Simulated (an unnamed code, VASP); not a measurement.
# TaN in VASP and in the unnamed code

```
Ta N
1.0
     4.93965    0.00000    0.00000
    -2.46982    4.27786    0.00000
     0.00000    0.00000    3.05588
Ta N
3 3
Direct
  0.33333 0.66667 0.50000
  0.66667 0.33333 0.50000
  0.00000 0.00000 0.00000
  0.39241 0.00000 0.00000
  0.60759 0.60759 0.00000
  0.00000 0.39241 0.00000
```

Change from the starting cell: strain -0.050 along x and y, +0.050 along z, atoms carried along.

Alike in both runs: task single point; functional r2SCAN; k mesh 12 × 12 × 16; occupations gaussian, width 0.15 eV; no spin polarisation.

|  | VASP | unnamed code |
| --- | --- | --- |
| version | VASP 6.6.1 | unnamed code |
| potentials or method | VASP PAW PBE potentials, release 64 (Ta_pv, N) | scalar-relativistic, plane waves, PAW |
| plane-wave cutoff (eV) | 660 | 500 |
| valence electrons in the cell | 48 | 54 |

```csv
,VASP,unnamed code,unnamed code less VASP
gap on the k mesh at the Fermi level (eV),none,none,-
pressure (GPa),23.5,21.2,-2.24
"traceless stress, the component that is largest in VASP (GPa)",-34.64,-34.25,+0.387
rms of the force components (eV/Å),0.458,0.430,-0.0273
```

VASP's potentials were made for PBE, not for r2SCAN. Atom by atom the forces differ by 0.027 eV/Å (rms over components). A gap of «none» marks a metal or a gap that the smearing closes. With one functional, cell and mesh, what is left measures potentials, basis and numerics. VASP's potentials hold 48 valence electrons a cell and the unnamed code's 54, so a difference there can come from the potentials and not from the codes.

Neither program's run includes spin-orbit coupling.

Run times:

|  | VASP | unnamed code |
| --- | --- | --- |
| wall time | not given | 38 s |
| run on | 1 core | 2 threads |
| processor | virtual AMD Turin | Intel Xeon Platinum 8259CL (Skylake/Cascade Lake) |
| launch command | `mpirun -np 1 vasp_std > vasp.out` | `dft run input.yaml --threads 2 --pin off --max-ram 5120MiB --backend cpu --events-out ev --progress --plain --runs-dir out` |

Each time is that of a single run on a host shared with other jobs, which can slow it. A time includes anything else that the run computed. The unnamed code was a development build. These times show the scale of the cost.
